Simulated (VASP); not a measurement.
NaH:

```
Na H
1.0
     2.93239    0.00000    0.00000
     0.00000    2.93239    0.00000
     0.00000    0.00000    2.93239
Na H
1 1
Cartesian
  0.0000 0.0000 0.0000
  1.4662 1.4662 1.4662
```

Base run:

- Program: VASP 6.6.1
- Functional: PBEsol
- Potentials or basis: VASP PAW PBE potentials, release 64 (Na_pv, H)
- Cutoff: 500 eV
- k mesh: 6 × 6 × 6
- Occupations: gaussian, width 0.01 eV
- Spin: no spin polarisation

Its results: band gap on the k mesh 0.79 eV (least direct gap 4.37 eV); pressure 0.1 GPa.

Q: The run is repeated on the same cell with these changes: functional from PBEsol to r2SCAN; cutoff from 500 eV to 550 eV; k mesh from 6 × 6 × 6 to 4 × 4 × 4. What comes out?

A: Band gap on the k mesh 1.58 eV (least direct gap 5.15 eV); pressure -0.1 GPa.

Several settings changed at once.

Caveats: some runs use coarse meshes; the PAW data sets were made with another functional, which shifts forces and pressure a little.

A k mesh can miss the band edges.

Wall-clock times with 2 atoms in the input: PBEsol single point, 3.2 s; r2SCAN single point, 9.3 s. They ran on one MPI rank of Intel Xeon Platinum 8488C (Sapphire Rapids). Launch command: `mpirun -np 1 vasp_std > vasp.out`. Each time covers all that its run computed. The hosts were shared with other jobs.
